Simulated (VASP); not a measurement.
A run of VASP 6.6.1:

Contents of POSCAR:

```
AcS
1.0
    3.7175160968      0.0000000000      0.0000000000
    0.0000000000      3.7175160968      0.0000000000
    0.0000000000      0.0000000000      3.7175160968
Ac S
1 1
Direct
    0.0000000000      0.0000000000      0.0000000000
    0.5000000000      0.5000000000      0.5000000000
```

File INCAR.step1:

```
SYSTEM = AcS
ALGO = Normal
EDIFF = 1E-4
ENCUT = 520
GGA = PE
ISMEAR = 0
LASPH = .True.
LCHARG = .False.
LREAL = .False.
LWAVE = .True.
NBANDS = 16
NELM = 100
PREC = Accurate
SIGMA = 0.05
```

File INCAR.step2:

```
SYSTEM = AcS
ALGO = Normal
EDIFF = 1E-7
ENCUT = 520
ISIF = 2
ISMEAR = 0
ISTART = 1
LASPH = .True.
LCHARG = .False.
LMIXTAU = .True.
LREAL = .False.
LWAVE = .False.
METAGGA = R2SCAN
NBANDS = 16
NELM = 100
PREC = Accurate
SIGMA = 0.05
```

File KPOINTS:

```
k-points
0
Gamma
  10 10 10
  0 0 0
```

Potentials or basis: VASP PAW PBE potentials, release 64 (Ac, S).

Command:

```bash
$ cat potpaw_PBE.64/Ac/POTCAR potpaw_PBE.64/S/POTCAR > POTCAR
$ cp INCAR.step1 INCAR
$ mpirun -np 1 vasp_std > vasp.out
$ cp INCAR.step2 INCAR
$ mpirun -np 1 vasp_std > vasp.out
```

Hardware: 1 thread of Intel(R) Xeon(R) Platinum 8488C (Sapphire Rapids), with other jobs on the host.

Q: Estimate the wall time of this run.

A: It took 2.5 min on 1 thread of Intel(R) Xeon(R) Platinum 8488C (Sapphire Rapids), on a shared host, peak memory 0.21 GiB. Counts: k points 56.
